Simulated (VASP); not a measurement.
Input of a VASP 6.6.1 run:

The input INCAR:

```
PREC     = Accurate       # precision mode
ENCUT    = 520            # plane-wave cutoff, eV
EDIFF    = 1E-7           # SCF threshold, eV
ISMEAR   = -1             # smearing method
SIGMA    = 0.1            # smearing width, eV
LREAL    = False          # projectors in reciprocal space
LASPH    = True           # aspherical terms in the spheres
NELM     = 100            # most SCF steps
ALGO     = Normal         # electronic algorithm
ISIF     = 2              # what is computed and relaxed
LWAVE    = False          # write WAVECAR
LCHARG   = False          # write CHGCAR
GGA      = CA             # functional
NBANDS   = 16             # bands
```

The input KPOINTS:

```
regular mesh
0
Gamma
  7 7 10
```

File POSCAR:

```
Se
1.0
    4.6538744582      0.0000000000      0.0000000000
   -2.3269372291      4.0303735069      0.0000000000
    0.0000000000      0.0000000000      3.1051736948
Se
3
Direct
    1.0000000000      0.0000000000      0.0000000000
    0.3333333333      0.6666666667      0.5000000000
    0.6666666667      0.3333333333      0.5000000000
```

Potentials or basis: VASP PAW LDA potentials, release 64 (Se).

The run is started by

```bash
$ cat potpaw_LDA.64/Se/POTCAR > POTCAR
$ mpirun -np 1 vasp_std > vasp.out
```

Question: What does it give for the band gap on the k mesh?

Answer: Zero (bands 9 and 10 overlap by 4.52 eV).

Question: What does it give for the pressure?

Answer: 0.2 GPa.

The LDA single point behind this (3 atoms in its input) needed 24 s (wall time) on one MPI rank of AMD EPYC 9R45 (Zen 5). The host was shared, so the time is rough.
